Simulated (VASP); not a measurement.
# NbH2 (Fm-3m) in VASP: further runs

The runs below take NbH2 through single point, with r2SCAN.

Program: VASP 6.6.1. These are calculated values, not measurements. Logs are shortened: lines on timing, memory, paths and dates and some standing lists are left out, and cuts for length are marked.

### Step 1. The cell of the first run

It takes space group Fm-3m (No. 225, cubic). Conventional cell: a = 4.487 Å, b = 4.487 Å, c = 4.487 Å, α = 90.00°, β = 90.00°, γ = 90.00°. Within 2.6 Å of Nb (site symmetry m-3m) lie 8 H at 1.94 Å. H (site symmetry -43m) has 4 Nb at 1.94 Å and 6 H at 2.24 Å within 2.6 Å.

### Step 2. Single point, r2SCAN

The input, POSCAR:

```
NbH2
1.0
    0.0000000000      2.2436034500      2.2436034500
    2.2436034500      0.0000000000      2.2436034500
    2.2436034500      2.2436034500      0.0000000000
Nb H
1 2
Direct
    0.0000000000      0.0000000000      0.0000000000
    0.2500000000      0.2500000000      0.2500000000
    0.7500000000      0.7500000000      0.7500000000
```

The input, INCAR.step1:

```
ALGO = Normal
EDIFF = 1E-4
ENCUT = 520
GGA = PE
ISMEAR = -1
LASPH = True
LCHARG = False
LREAL = False
LWAVE = True
NBANDS = 14
NELM = 100
PREC = Accurate
SIGMA = 0.1
```

The input, INCAR.step2:

```
ALGO = Normal
EDIFF = 1E-7
ENCUT = 520
ISIF = 2
ISMEAR = -1
ISTART = 1
LASPH = True
LCHARG = False
LMIXTAU = True
LREAL = False
LWAVE = False
METAGGA = R2SCAN
NBANDS = 14
NELM = 100
PREC = Accurate
SIGMA = 0.1
```

The input, KPOINTS:

```
k-points
0
Gamma
  13 13 13
```

Potentials or basis: VASP PAW PBE potentials, release 64 (Nb_sv, H).

Command:

```console
cat potpaw_PBE.64/Nb_sv/POTCAR potpaw_PBE.64/H/POTCAR > POTCAR
cp INCAR.step1 INCAR
mpirun -np 1 vasp_std > vasp.out
cp INCAR.step2 INCAR
mpirun -np 1 vasp_std > vasp.out
```

OUTCAR:

```text
EDIFF = 1E-7
   ENCUT = 520
   ISIF = 2
   ISMEAR = -1
   ISTART = 1
   LASPH = True
   LREAL = False
   METAGGA = R2SCAN
   NELM = 100
   PREC = Accurate

 ion  position               nearest neighbor table
   1  0.000  0.000  0.000-   3 1.94   3 1.94   3 1.94   2 1.94   3 1.94   2 1.94   2 1.94   2 1.94

   2  0.250  0.250  0.250-   1 1.94   1 1.94   1 1.94   1 1.94
   3  0.750  0.750  0.750-   1 1.94   1 1.94   1 1.94   1 1.94

  LATTYP: Found a face centered cubic cell.
 ALAT       =     4.4872069000

  Lattice vectors:

 A1 = (   0.0000000000,   2.2436034500,   2.2436034500)
 A2 = (   2.2436034500,   0.0000000000,   2.2436034500)
 A3 = (   2.2436034500,   2.2436034500,   0.0000000000)

Analysis of symmetry for initial positions (statically):
=====================================================================
 Subroutine PRICEL returns:
 Original cell was already a primitive cell.

 Routine SETGRP: Setting up the symmetry group for a
 face centered cubic supercell.

 Subroutine GETGRP returns: Found 48 space group operations
 (whereof 48 operations were pure point group operations)
 out of a pool of 48 trial point group operations.

The static configuration has the point symmetry O_h .

Analysis of symmetry for dynamics (positions and initial velocities):
=====================================================================
 Subroutine PRICEL returns:
 Original cell was already a primitive cell.

 Routine SETGRP: Setting up the symmetry group for a
 face centered cubic supercell.

 Subroutine GETGRP returns: Found 48 space group operations
 (whereof 48 operations were pure point group operations)
 out of a pool of 48 trial point group operations.

The dynamic configuration has the point symmetry O_h .

 Subroutine INISYM returns: Found 48 space group operations
 (whereof 48 operations are pure point group operations),
 and found     1 'primitive' translations

----------------------------------------------------------------------------------------

                                     Primitive cell

  volume of cell :      22.5875

  direct lattice vectors                    reciprocal lattice vectors
     0.000000000  2.243603450  2.243603450    -0.222855781  0.222855781  0.222855781
     2.243603450  0.000000000  2.243603450     0.222855781 -0.222855781  0.222855781
     2.243603450  2.243603450  0.000000000     0.222855781  0.222855781 -0.222855781

  length of vectors
     3.172934428  3.172934428  3.172934428     0.385997536  0.385997536  0.385997536

  position of ions in fractional coordinates (direct lattice)
     0.000000000  0.000000000  0.000000000
     0.250000000  0.250000000  0.250000000
     0.750000000  0.750000000  0.750000000

  ion indices of the primitive-cell ions
   primitive index   ion index
                 1           1
                 2           2
                 3           3

----------------------------------------------------------------------------------------

 KPOINTS: k-points

Automatic generation of k-mesh.
 Grid dimensions read from file:
 generate k-points for:   13   13   13

 Generating k-lattice:

  Cartesian coordinates                     Fractional coordinates (reciprocal lattice)
    -0.017142752  0.017142752  0.017142752     0.076923077  0.000000000  0.000000000
     0.017142752 -0.017142752  0.017142752     0.000000000  0.076923077  0.000000000
     0.017142752  0.017142752 -0.017142752     0.000000000  0.000000000  0.076923077

  Length of vectors
     0.029692118  0.029692118  0.029692118

  Shift w.r.t. Gamma in fractional coordinates (k-lattice)
     0.000000000  0.000000000  0.000000000

 Subroutine IBZKPT returns following result:
 ===========================================

 Found     84 irreducible k-points:

 Following reciprocal coordinates:
            Coordinates               Weight
  0.000000  0.000000  0.000000      1.000000
  0.076923  0.000000  0.000000      8.000000
  0.153846  0.000000  0.000000      8.000000
  0.230769  0.000000  0.000000      8.000000
  0.307692  0.000000  0.000000      8.000000
  0.384615  0.000000  0.000000      8.000000
[... 16 lines left out ...]
  0.384615  0.153846  0.000000     24.000000
  0.461538  0.153846  0.000000     24.000000
 [... further k-points ...]
   k-points           NKPTS =     84   k-points in BZ     NKDIM =     84   number of bands    NBANDS=     14
   number of dos      NEDOS =    301   number of ions     NIONS =      3
   total plane-waves  NPLWV =  13824
   dimension x,y,z NGX =    24 NGY =   24 NGZ =   24
   dimension x,y,z NGXF=    48 NGYF=   48 NGZF=   48
   ions per type =               1   2
   NGX,Y,Z   is equivalent  to a cutoff of  12.57, 12.57, 12.57 a.u.
   NGXF,Y,Z  is equivalent  to a cutoff of  25.15, 25.15, 25.15 a.u.
 SYSTEM =  unknown system
   PREC   = accura    normal or accurate (medium, high low for compatibility)
   ISTART =      1    job   : 0-new  1-cont  2-samecut
   ICHARG =      0    charge: 1-file 2-atom 10-const
   ISPIN  =      1    spin polarized calculation?
   LNONCOLLINEAR =      F non collinear calculations
   LSORBIT =      F    spin-orbit coupling
   LASPH  =      T    aspherical Exc in radial PAW
   ENCUT  =  520.0 eV  38.22 Ry    6.18 a.u.   5.90  5.90  5.90*2*pi/ulx,y,z
   NELM   =    100;   NELMIN=  2; NELMDL=  0     # of ELM steps
   EDIFF  = 0.1E-06   stopping-criterion for ELM
   LREAL  =      F    real-space projection
   EDIFFG = 0.1E-05   stopping-criterion for IOM
   NSW    =      0    number of steps for IOM
   IBRION =     -1    ionic relax: 0-MD 1-quasi-New 2-CG
   NFREE  =      0    steps in history (QN), initial steepest desc. (CG)
   ISIF   =      2    stress and relaxation
   ISYM   =      2    0-nonsym 1-usesym 2-fastsym
   POTIM  = 0.5000    time-step for ionic-motion
   TEBEG  =    0.0;   TEEND  =   0.0 temperature during run
   PSTRESS=    0.0 pullay stress
   NELECT =      15.0000    total number of electrons
   NUPDOWN=      -1.0000    fix difference up-down
   EMIN   =  10.00;   EMAX   =-10.00  energy-range for DOS
   EFERMI =   0.00;   METHOD = LEGACY
   ISMEAR =    -1;   SIGMA  =   0.10  broadening in eV -4-tet -1-fermi 0-gaus
   EFERMI_NEDOS =   21; number of points for ismear=-14 and -15
   IALGO  =     38    algorithm
   IMIX   =      4    mixing-type and parameters
     AMIX     =   0.40;   BMIX     =  1.00
     AMIX_MAG =   1.60;   BMIX_MAG =  1.00
  volume/ion in A,a.u.               =       7.53        50.81
  Fermi-wavevector in a.u.,A,eV,Ry     =   1.428288  2.699073 27.755979  2.040007
  Thomas-Fermi vector in A             =   2.548366
   LORBIT       =      0    0 simple, 1 ext, 2 COOP (PROOUT), +10 PAW based schemes
   METAGGA = R2SCAN    functional components
   LHFCALC =     F    Hartree Fock is set to
   AEXX    =    0.0000 exact exchange contribution
   IVDW    =     0    specifies the selected vdW correction
   LEPSILON=     F    determine dielectric tensor
   LRPA    =     F    only Hartree local field effects (RPA)
 non-spin polarized calculation
  energy-cutoff  :      520.00
  volume of cell :       22.59
 maximum number of plane-waves:       620
   NGX = 11   NGY = 11   NGZ = 11

 number of electron      14.9999998 magnetization

 Free energy of the ion-electron system (eV)
  ---------------------------------------------------
  ext. energy  EPLUGINS =         0.00000000
  ---------------------------------------------------
  free energy    TOTEN  =       -32.56011561 eV

  energy without entropy =      -32.52821068  energy(sigma->0) =      -32.54416314

 E-fermi :  10.7111     XC(G=0): -13.2252

 val. band max:       10.7109989507   @ k =  -0.4615   0.2308   0.0000
 cond. band min:      10.7231046405   @ k =   0.3846   0.2308   0.0769
 fundamental gap:      0.0121056898
 Fermi energy:        10.7111144055

 k-point     1 :       0.0000    0.0000    0.0000
  band No.  band energies     occupation
      1     -46.5758      2.00000
      2     -21.5744      2.00000
      3     -21.5744      2.00000
      4     -21.5744      2.00000
      5      -0.9245      2.00000
      6       9.0874      2.00000
      7       9.2221      2.00000
      8       9.2221      2.00000
      9       9.2221      2.00000
     10      12.1326      0.00000
     11      12.1326      0.00000
     12      23.8157      0.00000
     13      25.0124      0.00000
     14      25.0124      0.00000

 k-point     2 :       0.0769    0.0000    0.0000
  band No.  band energies     occupation
      1     -46.5693      2.00000
      2     -21.6270      2.00000
      3     -21.5806      2.00000
      4     -21.5806      2.00000
      5      -0.7459      2.00000
      6       7.5222      2.00000
      7       9.3130      2.00000
      8       9.3130      2.00000
      9      11.0065      0.09907
     10      12.0547      0.00000
     11      12.0547      0.00000
     12      22.3589      0.00000
     13      25.3653      0.00000
     14      25.3653      0.00000

 k-point     3 :       0.1538    0.0000    0.0000
  band No.  band energies     occupation
      1     -46.5510      2.00000
      2     -21.7704      2.00000
      3     -21.5976      2.00000
      4     -21.5976      2.00000
      5      -0.2495      2.00000
      6       6.1870      2.00000
      7       9.5296      1.99999
      8       9.5296      1.99999
      9      11.9195      0.00001
     10      11.9195      0.00001
     11      12.9561      0.00000
     12      20.8042      0.00000
     13      26.3549      0.00000
     14      26.3549      0.00000

 k-point     4 :       0.2308    0.0000    0.0000
  band No.  band energies     occupation
      1     -46.5252      2.00000
      2     -21.9676      2.00000
      3     -21.6215      2.00000
      4     -21.6215      2.00000
      5       0.4369      2.00000
      6       5.2314      2.00000
      7       9.6924      1.99992
      8       9.6924      1.99992
      9      11.9850      0.00001
     10      11.9850      0.00001
     11      14.7333      0.00000
     12      19.7593      0.00000
     13      25.3560      0.00000
     14      27.8081      0.00000

 k-point     5 :       0.3077    0.0000    0.0000
  band No.  band energies     occupation
      1     -46.4976      2.00000
      2     -22.1708      2.00000
      3     -21.6467      2.00000
      4     -21.6467      2.00000
      5       1.0677      2.00000
      6       4.7856      2.00000
      7       9.6505      1.99995
      8       9.6505      1.99995
      9      12.4336      0.00000
     10      12.4336      0.00000
     11      15.7823      0.00000
[... 276 lines left out ...]
 k-point    22 :       0.3077    0.1538    0.0000
  band No.  band energies     occupation
      1     -46.4990      2.00000
      2     -22.0651      2.00000
      3     -21.6961      2.00000
      4     -21.6941      2.00000
      5       1.2678      2.00000
      6       4.3144      2.00000
      7       9.3848      2.00000
      8      10.2647      1.97723
      9      11.3059      0.00521
     10      12.9312      0.00000
     11      16.5006      0.00000
     12      20.2776      0.00000
     13      23.1210      0.00000
     14      25.0403      0.00000

 k-point    23 :       0.3846    0.1538    0.0000
  band No.  band energies     occupation
      1     -46.4750      2.00000
      2     -22.2202      2.00000
      3     -21.7387      2.00000
      4     -21.7138      2.00000
      5       1.8143      2.00000
      6       4.1504      2.00000
      7       8.9075      2.00000
      8      10.2116      1.98655
      9      12.2319      0.00000
     10      13.4054      0.00000
     11      17.3748      0.00000
     12      19.6278      0.00000
     13      21.6367      0.00000
     14      24.0945      0.00000

 k-point    24 :       0.4615    0.1538    0.0000
  band No.  band energies     occupation
      1     -46.4571      2.00000
      2     -22.3308      2.00000
      3     -21.7812      2.00000
      4     -21.7210      2.00000
      5       1.9880      2.00000
      6       4.4467      2.00000
      7       8.6205      2.00000
      8      10.0762      1.99651
      9      13.2498      0.00000
     10      13.7159      0.00000
     11      17.5029      0.00000
     12      18.3765      0.00000
     13      21.5343      0.00000
     14      23.4624      0.00000

 [... further k-points ...]

------------------------ aborting loop because EDIFF is reached ----------------------------------------

  FORCE on cell =-STRESS in cart. coord.  units (eV):
  Direction    XX          YY          ZZ          XY          YZ          ZX
  --------------------------------------------------------------------------------------
  -------------------------------------------------------------------------------------
  Total        1.1058489      1.1058489      1.1058489      0.0000000      0.0000000      0.0000000
  in kB       78.4400901     78.4400901     78.4400901      0.0000000      0.0000000      0.0000000
  external PRESSURE =      78.4400901 kB  Pullay stress =       0.0000000 kB

 VOLUME and BASIS-vectors are now :
 -----------------------------------------------------------------------------
  energy-cutoff  :      520.00
  volume of cell :       22.59
      direct lattice vectors                 reciprocal lattice vectors
     0.000000000  2.243603450  2.243603450    -0.222855781  0.222855781  0.222855781
     2.243603450  0.000000000  2.243603450     0.222855781 -0.222855781  0.222855781
     2.243603450  2.243603450  0.000000000     0.222855781  0.222855781 -0.222855781

 POSITION                                       TOTAL-FORCE (eV/Angst)
 -----------------------------------------------------------------------------------
      0.00000      0.00000      0.00000         0.000000      0.000000      0.000000
      1.12180      1.12180      1.12180        -0.000000     -0.000000     -0.000000
      3.36541      3.36541      3.36541         0.000000      0.000000     -0.000000
 -----------------------------------------------------------------------------------
    total drift:                               -0.000000      0.000000      0.000000

  FREE ENERGIE OF THE ION-ELECTRON SYSTEM (eV)
  ---------------------------------------------------
  free  energy   TOTEN  =       -32.5601156102 eV

  energy  without entropy=      -32.5282106786  energy(sigma->0) =      -32.54416314
```

Wall time 36 s (1 thread of Intel Xeon 6975P-C (Granite Rapids), shared host); peak memory 0.16 GiB.

Results:

```
Free energy            : -32.5601 eV
Pressure               : 7.8 GPa
Band gap on the k mesh : zero (an odd number of electrons rules out a gap without spin polarisation)
```

Caveat: the cell stands under pressure; the PAW data sets were made with another functional, which shifts forces and pressure a little; an odd number of electrons without spin polarisation forces a metal; a magnetic or distorted state may lie lower.

### Step 3. Single point, r2SCAN

This run uses another cell than the first one, of 7.69 Å³/atom.

The input, POSCAR:

```
NbH2
1.0
    0.0000000000      2.2590770600      2.2590770600
    2.2590770600      0.0000000000      2.2590770600
    2.2590770600      2.2590770600      0.0000000000
Nb H
1 2
Direct
    0.0000000000      0.0000000000      0.0000000000
    0.2500000000      0.2500000000      0.2500000000
    0.7500000000      0.7500000000      0.7500000000
```

The input, INCAR.step1:

```
  PREC = Accurate
  ENCUT = 520
  ISMEAR = -1
  SIGMA = 0.1
  LREAL = False
  LASPH = True
  NELM = 60
  NBANDS = 14
  GGA = PE
  ALGO = Normal
  EDIFF = 1E-4
  LWAVE = True
  LCHARG = False
```

The input, INCAR.step2:

```
  PREC = Accurate
  ENCUT = 520
  EDIFF = 1E-6
  ISMEAR = -1
  SIGMA = 0.1
  LREAL = False
  LASPH = True
  NELM = 60
  ALGO = Normal
  ISIF = 2
  LWAVE = False
  LCHARG = True
  METAGGA = R2SCAN
  LMIXTAU = True
  LELF = True
  LVHAR = True
  NBANDS = 14
  ISTART = 1
```

The input, KPOINTS:

```
Automatic mesh
0
Gamma
  13 13 13
```

Potentials or basis: VASP PAW PBE potentials, release 64 (Nb_sv, H).

Command:

```console
cat potpaw_PBE.64/Nb_sv/POTCAR potpaw_PBE.64/H/POTCAR > POTCAR
cp INCAR.step1 INCAR
mpirun -np 1 vasp_std > vasp.out
cp INCAR.step2 INCAR
mpirun -np 1 vasp_std > vasp.out
```

It took 34 s on 1 thread of Intel Xeon 6975P-C (Granite Rapids), shared host; peak memory 0.16 GiB.

It converged, with:

* Free energy: -32.5774 eV
* Pressure: 3.5 GPa
* Band gap on the k mesh: zero (an odd number of electrons rules out a gap without spin polarisation)

Levels at points of the mesh, in eV from the Fermi level:
| k point | band 4 | band 5 | band 6 | band 7 | band 8 | band 9 | band 10 | band 11 | band 12 | band 13 |
| --- | --- | --- | --- | --- | --- | --- | --- | --- | --- | --- |
| (0.00, 0.00, 0.00) | -32.33 | -11.52 | -1.59 | -1.45 | -1.45 | -1.45 | 1.38 | 1.38 | 12.99 | 14.21 |

Caveat: the cell stands under pressure; the PAW data sets were made with another functional, which shifts forces and pressure a little; an odd number of electrons without spin polarisation forces a metal; a magnetic or distorted state may lie lower.

### Step 4. Single point, r2SCAN

This run uses another cell than the first one, of 7.84 Å³/atom.

The input, POSCAR:

```
NbH2
1.0
    0.0000000000      2.2743415600      2.2743415600
    2.2743415600      0.0000000000      2.2743415600
    2.2743415600      2.2743415600      0.0000000000
Nb H
1 2
Direct
    0.0000000000      0.0000000000      0.0000000000
    0.2500000000      0.2500000000      0.2500000000
    0.7500000000      0.7500000000      0.7500000000
```

The input, INCAR.step1:

```
PREC = Accurate
ENCUT = 520
ISMEAR = -1
SIGMA = 0.1
LREAL = F
LASPH = T
NELM = 60
NBANDS = 14
GGA = PE
ALGO = Normal
EDIFF = 1E-4
LWAVE = T
LCHARG = F
```

The input, INCAR.step2:

```
PREC = Accurate
ENCUT = 520
EDIFF = 1E-6
ISMEAR = -1
SIGMA = 0.1
LREAL = F
LASPH = T
NELM = 60
ALGO = Normal
ISIF = 2
LWAVE = F
LCHARG = F
METAGGA = R2SCAN
LMIXTAU = T
NBANDS = 14
ISTART = 1
```

The input, KPOINTS:

```
regular mesh
0
Gamma
  13 13 13
```

Command:

```console
cat potpaw_PBE.64/Nb_sv/POTCAR potpaw_PBE.64/H/POTCAR > POTCAR
cp INCAR.step1 INCAR
mpirun -np 1 vasp_std > vasp.out
cp INCAR.step2 INCAR
mpirun -np 1 vasp_std > vasp.out
```

It took 34 s on 1 thread of Intel Xeon 6975P-C (Granite Rapids), shared host; peak memory 0.16 GiB.

The run converged. Its results:

```
Free energy            : -32.5825 eV
Pressure               : -0.4 GPa
Band gap on the k mesh : zero (an odd number of electrons rules out a gap without spin polarisation)
```

Levels at points of the mesh, in eV from the Fermi level:
```
           k point  band 5  band 6  band 7  band 8  band 9  band 10  band 11  band 12
(0.00, 0.00, 0.00)  -11.40   -1.55   -1.42   -1.42   -1.42     1.34     1.34    12.87
```

Caveat: the PAW data sets were made with another functional, which shifts forces and pressure a little; an odd number of electrons without spin polarisation forces a metal; a magnetic or distorted state may lie lower.

[end of part 1 of 2]
